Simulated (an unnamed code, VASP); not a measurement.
Two plane-wave programs on GaH3

```xyz
4
Lattice="3.0233 0.0000 0.0000 0.0000 3.0233 0.0000 0.0000 0.0000 3.0233" Properties=species:S:1:pos:R:3 pbc="T T T"
Ga    0.0000    0.0000    0.0000
H     0.0000    1.5116    1.5116
H     1.5116    0.0000    1.5116
H     1.5116    1.5116    0.0000
```

Alike in both runs: task relaxation of cell and atoms; functional PBE; k mesh 16 × 16 × 16; occupations gaussian, width 0.1 eV; no spin polarisation.

|  | VASP | unnamed code |
| --- | --- | --- |
| version | VASP 6.6.1 | unnamed code |
| potentials or method | VASP PAW PBE potentials, release 64 (Ga_d, H) | scalar-relativistic, plane waves, PAW |
| plane-wave cutoff (eV) | 600 | 420 |
| valence electrons in the cell | 16 | 16 |

```csv
,VASP,unnamed code,unnamed code less VASP
"gap on the k mesh at the Fermi level, each at its own relaxed structure (eV)",none,none,-
relaxed volume (Å³/atom),6.89,6.86,-0.025
relaxed length of the cell vector where the two differ most in proportion (Å),3.020,3.016,-0.0036
```

A gap of «none» marks a metal or a gap that the smearing closes.

Run times:

- unnamed code: 13 s of wall time on 1 thread of an Intel Xeon Platinum 8488C (Sapphire Rapids), started by `dft run input.yaml --threads 1 --pin off --max-ram 2560MiB --backend cpu --events-out ev --progress --plain --runs-dir out`.

Each run was timed once on a host shared with other jobs, which can slow it. The unnamed code's time covers its whole relaxation, of 4 steps. The unnamed code was a development build.
